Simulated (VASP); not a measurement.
# La4O (I4/mmm) in VASP: notebook, part 2 of 2

VASP 6.6.1.

### 3 Single point, PBE

This run uses another cell than the first one, of 33.91 Å³/atom.

File INCAR:

```
SYSTEM = La4O
  ALGO = Normal
  EDIFF = 1E-6
  ENCUT = 520
  GGA = PE
  ISIF = 2
  ISMEAR = 0
  LASPH = .TRUE.
  LCHARG = .TRUE.
  LELF = .TRUE.
  LREAL = .FALSE.
  LVHAR = .TRUE.
  LWAVE = .FALSE.
  NBANDS = 33
  NELM = 80
  PREC = Accurate
  SIGMA = 0.1
```

File KPOINTS:

```
k-points
0
G
  4 4 4
  0 0 0
```

File POSCAR:

```
La4O
1.0
   -4.7062223670      4.7062223670      1.9140437491
    4.7062223670     -4.7062223670      1.9140437491
    4.7062223670      4.7062223670     -1.9140437491
La O
4 1
Direct
    0.5000000000      0.7557251628      0.2557251628
    0.5000000000      0.2442748372      0.7442748372
    0.7557251628      0.5000000000      0.2557251628
    0.2442748372      0.5000000000      0.7442748372
    0.5000000000      0.5000000000      0.0000000000
```

Potentials or basis: VASP PAW PBE potentials, release 64 (La, O).

Run with:

```
> cat potpaw_PBE.64/La/POTCAR potpaw_PBE.64/O/POTCAR > POTCAR
> mpirun -np 1 vasp_std > vasp.out
```

OUTCAR:

```text
SYSTEM = La4O
   EDIFF = 1E-6
   ENCUT = 520
   GGA = PE
   ISIF = 2
   ISMEAR = 0
   LASPH = .TRUE.
   LREAL = .FALSE.
   NELM = 80
   PREC = Accurate

 ion  position               nearest neighbor table
   1  0.500  0.756  0.256-   5 2.41   3 3.40   4 3.40
   2  0.500  0.244  0.744-   5 2.41   4 3.40   3 3.40
   3  0.756  0.500  0.256-   5 2.41   1 3.40   2 3.40
   4  0.244  0.500  0.744-   5 2.41   2 3.40   1 3.40
   5  0.500  0.500  0.000-   1 2.41   2 2.41   3 2.41   4 2.41

  LATTYP: Found a body centered tetragonal cell.
 ALAT       =     9.4124447340
 C/A-ratio  =     0.4067049110

  Lattice vectors:

 A1 = (  -4.7062223670,   4.7062223670,   1.9140437491)
 A2 = (   4.7062223670,  -4.7062223670,   1.9140437491)
 A3 = (   4.7062223670,   4.7062223670,  -1.9140437491)

Analysis of symmetry for initial positions (statically):
=====================================================================
 Subroutine PRICEL returns:
 Original cell was already a primitive cell.

 Routine SETGRP: Setting up the symmetry group for a
 body centered tetragonal supercell.

 Subroutine GETGRP returns: Found 16 space group operations
 (whereof 16 operations were pure point group operations)
 out of a pool of 16 trial point group operations.

The static configuration has the point symmetry D_4h.

Analysis of symmetry for dynamics (positions and initial velocities):
=====================================================================
 Subroutine PRICEL returns:
 Original cell was already a primitive cell.

 Routine SETGRP: Setting up the symmetry group for a
 body centered tetragonal supercell.

 Subroutine GETGRP returns: Found 16 space group operations
 (whereof 16 operations were pure point group operations)
 out of a pool of 16 trial point group operations.

The dynamic configuration has the point symmetry D_4h.

 Subroutine INISYM returns: Found 16 space group operations
 (whereof 16 operations are pure point group operations),
 and found     1 'primitive' translations

----------------------------------------------------------------------------------------

                                     Primitive cell

  volume of cell :     169.5730

  direct lattice vectors                    reciprocal lattice vectors
    -4.706222367  4.706222367  1.914043749     0.000000000  0.106242324  0.261227049
     4.706222367 -4.706222367  1.914043749     0.106242324  0.000000000  0.261227049
     4.706222367  4.706222367 -1.914043749     0.106242324  0.106242324  0.000000000

  length of vectors
     6.925360742  6.925360742  6.925360742     0.282005323  0.282005323  0.150249335

  position of ions in fractional coordinates (direct lattice)
     0.500000000  0.755725163  0.255725163
     0.500000000  0.244274837  0.744274837
     0.755725163  0.500000000  0.255725163
     0.244274837  0.500000000  0.744274837
     0.500000000  0.500000000  0.000000000

  ion indices of the primitive-cell ions
   primitive index   ion index
                 1           1
                 2           2
                 3           3
                 4           4
                 5           5

[... 28 lines left out ...]
  0.000000  0.000000  0.000000      1.000000
  0.250000  0.000000  0.000000      8.000000
  0.500000  0.000000  0.000000      4.000000
  0.250000  0.250000  0.000000      8.000000
  0.500000  0.250000  0.000000     16.000000
 -0.250000  0.250000  0.000000      4.000000
  0.500000  0.500000  0.000000      2.000000
  0.250000  0.250000  0.250000      2.000000
 -0.250000  0.250000  0.250000      4.000000
  0.500000  0.500000  0.250000      4.000000
 -0.250000  0.500000  0.250000      8.000000
 -0.250000 -0.250000  0.250000      2.000000
  0.500000  0.500000  0.500000      1.000000
   k-points           NKPTS =     13   k-points in BZ     NKDIM =     13   number of bands    NBANDS=     33
   number of dos      NEDOS =    301   number of ions     NIONS =      5
   total plane-waves  NPLWV = 157464
   dimension x,y,z NGX =    54 NGY =   54 NGZ =   54
   dimension x,y,z NGXF=   108 NGYF=  108 NGZF=  108
   ions per type =               4   1
   NGX,Y,Z   is equivalent  to a cutoff of  12.96, 12.96, 12.96 a.u.
   NGXF,Y,Z  is equivalent  to a cutoff of  25.93, 25.93, 25.93 a.u.
 SYSTEM =  La4O
   PREC   = accura    normal or accurate (medium, high low for compatibility)
   ISTART =      0    job   : 0-new  1-cont  2-samecut
   ICHARG =      2    charge: 1-file 2-atom 10-const
   ISPIN  =      1    spin polarized calculation?
   LNONCOLLINEAR =      F non collinear calculations
   LSORBIT =      F    spin-orbit coupling
   LASPH  =      T    aspherical Exc in radial PAW
   ENCUT  =  520.0 eV  38.22 Ry    6.18 a.u.  12.88 12.88 12.88*2*pi/ulx,y,z
   NELM   =     80;   NELMIN=  2; NELMDL= -5     # of ELM steps
   EDIFF  = 0.1E-05   stopping-criterion for ELM
   LREAL  =      F    real-space projection
   EDIFFG = 0.1E-04   stopping-criterion for IOM
   NSW    =      0    number of steps for IOM
   IBRION =     -1    ionic relax: 0-MD 1-quasi-New 2-CG
   NFREE  =      0    steps in history (QN), initial steepest desc. (CG)
   ISIF   =      2    stress and relaxation
   ISYM   =      2    0-nonsym 1-usesym 2-fastsym
   POTIM  = 0.5000    time-step for ionic-motion
   TEBEG  =    0.0;   TEEND  =   0.0 temperature during run
   PSTRESS=    0.0 pullay stress
   NELECT =      50.0000    total number of electrons
   NUPDOWN=      -1.0000    fix difference up-down
   EMIN   =  10.00;   EMAX   =-10.00  energy-range for DOS
   EFERMI =   0.00;   METHOD = LEGACY
   ISMEAR =     0;   SIGMA  =   0.10  broadening in eV -4-tet -1-fermi 0-gaus
   EFERMI_NEDOS =   21; number of points for ismear=-14 and -15
   IALGO  =     38    algorithm
   IMIX   =      4    mixing-type and parameters
     AMIX     =   0.40;   BMIX     =  1.00
     AMIX_MAG =   1.60;   BMIX_MAG =  1.00
  volume/ion in A,a.u.               =      33.91       228.87
  Fermi-wavevector in a.u.,A,eV,Ry     =   1.089631  2.059103 16.154124  1.187295
  Thomas-Fermi vector in A             =   2.225838
   LORBIT       =      0    0 simple, 1 ext, 2 COOP (PROOUT), +10 PAW based schemes
   GGA     = PE    functional components
   LHFCALC =     F    Hartree Fock is set to
   AEXX    =    0.0000 exact exchange contribution
   IVDW    =     0    specifies the selected vdW correction
   LEPSILON=     F    determine dielectric tensor
   LRPA    =     F    only Hartree local field effects (RPA)
 non-spin polarized calculation
 Gauss-broadening in eV      SIGMA  =   0.10
  energy-cutoff  :      520.00
  volume of cell :      169.57
 maximum number of plane-waves:      4612
 NGX is ok and might be reduce to    54

 number of electron      49.9999992 magnetization

 Free energy of the ion-electron system (eV)
  ---------------------------------------------------
  ext. energy  EPLUGINS =         0.00000000
  ---------------------------------------------------
  free energy    TOTEN  =       -28.34824229 eV

  energy without entropy =      -28.29690171  energy(sigma->0) =      -28.32257200

 E-fermi :   6.9038     XC(G=0):  -9.2099

 val. band max:        6.9017940004   @ k =  -0.2500  -0.2500   0.2500
 cond. band min:       6.9038898406   @ k =   0.5000   0.5000   0.5000
 fundamental gap:      0.0020958403
 Fermi energy:         6.9037942158

 k-point     1 :       0.0000    0.0000    0.0000
  band No.  band energies     occupation
      1     -26.1899      2.00000
      2     -26.0177      2.00000
      3     -26.0177      2.00000
      4     -25.8663      2.00000
      5     -13.2218      2.00000
      6     -10.5004      2.00000
[... 457 lines left out ...]
     32       8.3729      0.00000
     33       8.4111      0.00000

------------------------ aborting loop because EDIFF is reached ----------------------------------------

  FORCE on cell =-STRESS in cart. coord.  units (eV):
  Direction    XX          YY          ZZ          XY          YZ          ZX
  --------------------------------------------------------------------------------------
  -------------------------------------------------------------------------------------
  Total        0.1477372      0.1477372     -0.0206480      0.0000000     -0.0000000      0.0000000
  in kB        1.3958661      1.3958661     -0.1950884      0.0000000     -0.0000000      0.0000000
  external PRESSURE =       0.8655479 kB  Pullay stress =       0.0000000 kB

 VOLUME and BASIS-vectors are now :
 -----------------------------------------------------------------------------
  energy-cutoff  :      520.00
  volume of cell :      169.57
      direct lattice vectors                 reciprocal lattice vectors
    -4.706222367  4.706222367  1.914043749     0.000000000  0.106242324  0.261227049
     4.706222367 -4.706222367  1.914043749     0.106242324  0.000000000  0.261227049
     4.706222367  4.706222367 -1.914043749     0.106242324  0.106242324  0.000000000

 POSITION                                       TOTAL-FORCE (eV/Angst)
 -----------------------------------------------------------------------------------
      2.40700     -0.00000      1.91404        -0.005715     -0.000000     -0.000000
      2.29922      4.70622      0.00000         0.005715     -0.000000      0.000000
     -0.00000      2.40700      1.91404         0.000000     -0.005715     -0.000000
      4.70622      2.29922      0.00000        -0.000000      0.005715      0.000000
      0.00000      0.00000      1.91404        -0.000000     -0.000000      0.000000
 -----------------------------------------------------------------------------------
    total drift:                                0.000000     -0.000000      0.000000

  FREE ENERGIE OF THE ION-ELECTRON SYSTEM (eV)
  ---------------------------------------------------
  free  energy   TOTEN  =       -28.3482422932 eV

  energy  without entropy=      -28.2969017135  energy(sigma->0) =      -28.32257200
```

Wall time 7.5 min (1 thread of Intel Xeon 8259CL, shared host); peak memory 0.35 GiB.

What came out:

```yaml
Free_energy: -28.3482 eV
Pressure: 0.1 GPa
Largest_force: 0.006 eV/Å
Band_gap_on_the_k_mesh: zero (bands 25 and 26 overlap by 0.47 eV)
```

Forces on the atoms (eV/Å):
```
La  -0.006  0.000  0.000
La   0.006  0.000  0.000
La   0.000 -0.006  0.000
La   0.000  0.006  0.000
O    0.000  0.000  0.000
```

Stress tensor (GPa, compression positive):
```
 0.14  0.00  0.00
 0.00  0.14  0.00
 0.00  0.00 -0.02
```

Caveat: the k points lie up to 0.44 Å⁻¹ apart; spin-orbit coupling is left out, which moves the levels of the heavy elements.

### 4 Single point, PBE

This run uses another cell than the first one, of 33.91 Å³/atom.

File INCAR:

```
PREC = Accurate
ENCUT = 520
EDIFF = 1E-6
ISMEAR = 0
SIGMA = 0.1
LREAL = F
LASPH = T
NELM = 100
ALGO = Normal
ISIF = 2
LWAVE = F
LCHARG = F
GGA = PE
NBANDS = 33
```

File KPOINTS:

```
regular mesh
0
Gamma
  6 6 6
```

POSCAR is that of step 3.

Run with:

```
> cat potpaw_PBE.64/La/POTCAR potpaw_PBE.64/O/POTCAR > POTCAR
> mpirun -np 1 vasp_std > vasp.out
```

Run time: 15 min. Hardware: 1 thread of Intel Xeon 8259CL, shared host; peak memory 0.42 GiB.

It converged, with:

```yaml
Free_energy: -28.4699 eV
Pressure: 0.0 GPa
Largest_force: 0.004 eV/Å
Band_gap_on_the_k_mesh: zero (bands 25 and 26 overlap by 0.49 eV)
```

Forces on the atoms (eV/Å):
```
La   0.004  0.000  0.000
La  -0.004  0.000  0.000
La   0.000  0.004  0.000
La   0.000 -0.004  0.000
O    0.000  0.000  0.000
```

Stress tensor (GPa, compression positive):
```
 0.03  0.00  0.00
 0.00  0.03  0.00
 0.00  0.00 -0.16
```

Levels at points of the mesh, in eV from the Fermi level:
```csv
k point,band 22,band 23,band 24,band 25,band 26,band 27,band 28,band 29
"(0.00, 0.00, 0.00)",-1.00,-1.00,-0.82,-0.40,-0.39,0.39,0.97,0.97
"(0.50, 0.00, 0.00)",-1.05,-0.53,-0.49,-0.10,0.02,0.33,0.61,0.97
"(0.50, 0.50, 0.00)",-1.68,-0.81,-0.42,-0.25,-0.11,0.41,0.78,1.32
"(0.50, 0.50, 0.50)",-1.10,-1.10,-1.01,0.02,0.02,0.74,0.91,1.14
```

Caveat: spin-orbit coupling is left out, which moves the levels of the heavy elements.

### 5 Relaxation of cell and atoms, PBE

This run uses another cell than the first one, of 33.91 Å³/atom.

File INCAR:

```
  ALGO = Normal
  EDIFF = 1E-7
  EDIFFG = -0.04
  ENCUT = 600
  GGA = PE
  IBRION = 2
  ISIF = 3
  ISMEAR = 0
  LASPH = T
  LCHARG = F
  LREAL = F
  LWAVE = F
  NELM = 100
  NSW = 90
  PREC = Accurate
  SIGMA = 0.1
```

File KPOINTS:

```
k-points
0
Gamma
  6 6 6
```

POSCAR is that of step 4.

Run with:

```
> cat potpaw_PBE.64/La/POTCAR potpaw_PBE.64/O/POTCAR > POTCAR
> mpirun -np 1 vasp_std > vasp.out
```

Wall time 17 min (1 thread of Intel Xeon 8259CL, shared host); peak memory 0.51 GiB.

The run converged. Its results:

```yaml
Free_energy: -28.4747 eV
Pressure_after_relaxing: -0.1 GPa
Band_gap_on_the_k_mesh: zero (bands 25 and 26 overlap by 0.49 eV)
```

Forces on the atoms (eV/Å):
```
La   0.003  0.000  0.000
La  -0.003  0.000  0.000
La   0.000  0.003  0.000
La   0.000 -0.003  0.000
O    0.000  0.000  0.000
```

Stress tensor (GPa, compression positive):
```
 0.01  0.00  0.00
 0.00  0.01  0.00
 0.00  0.00 -0.17
```

Final structure:
```cif
data_structure
_symmetry_space_group_name_H-M 'P 1'
_symmetry_Int_Tables_number 1
_cell_length_a 6.9254
_cell_length_b 6.9254
_cell_length_c 6.9254
_cell_angle_alpha 94.381
_cell_angle_beta 94.381
_cell_angle_gamma 147.911
_cell_volume 169.57
loop_
_atom_site_label
_atom_site_type_symbol
_atom_site_fract_x
_atom_site_fract_y
_atom_site_fract_z
_atom_site_occupancy
La1 La 0.50000 0.75573 0.25573 1
La2 La 0.50000 0.24427 0.74427 1
La3 La 0.75573 0.50000 0.25573 1
La4 La 0.24427 0.50000 0.74427 1
O1 O 0.50000 0.50000 0.00000 1
```

Levels at points of the mesh, in eV from the Fermi level:
```
           k point  band 23  band 24  band 25  band 26  band 27  band 28
(0.00, 0.00, 0.00)    -1.00    -0.82    -0.40    -0.39     0.39     0.97
(0.50, 0.00, 0.00)    -0.53    -0.49    -0.10     0.02     0.33     0.61
(0.50, 0.50, 0.00)    -0.81    -0.42    -0.25    -0.11     0.41     0.78
(0.50, 0.50, 0.50)    -1.10    -1.01     0.02     0.02     0.74     0.91
```

Caveat: the relaxation stopped at its first step, so nothing moved; spin-orbit coupling is left out, which moves the levels of the heavy elements.

### 6 The runs side by side

| task | cell | k mesh | cutoff (eV) | gap on the mesh (eV) | pressure (GPa) | largest force (eV/Å) |
| --- | --- | --- | --- | --- | --- | --- |
| single point | a = 5.927 Å, angles 105.7, 105.7, 117.3°, 5 atoms, atomic positions A | 4 × 4 × 4 | 520 | none | 29.0 | 11.19 |
| single point | a = 6.925 Å, angles 94.4, 94.4, 147.9°, 5 atoms, atomic positions B | 4 × 4 × 4 | 520 | none | 0.1 | 0.01 |
| single point | a = 6.925 Å, angles 94.4, 94.4, 147.9°, 5 atoms, atomic positions B | 6 × 6 × 6 | 520 | none | 0.0 | - |
| relaxation of cell and atoms | relaxed from a = 6.925 Å, angles 94.4, 94.4, 147.9°, 5 atoms, atomic positions B | 6 × 6 × 6 | 600 | none | -0.1 | - |

Alike in all rows: level PBE; potentials or basis VASP PAW PBE potentials, release 64 (La, O); no spin polarisation; smearing gaussian 0.1 eV.

Caveats: some runs use coarse meshes; spin-orbit coupling is left out, which moves the levels of the heavy elements; the stress differs along the axes, from -1 to 44 GPa (at least some runs); forces of over 1 eV/Å act on the atoms, so gaps and moduli don't describe the material at rest (at least some runs); the relaxation stopped at its first step, so nothing moved (at least some runs).

Total energies depend on the potentials used, so only differences within one code and one set of settings carry meaning.

The gap in the log of VASP goes by the Fermi energy; the results here count the filled bands.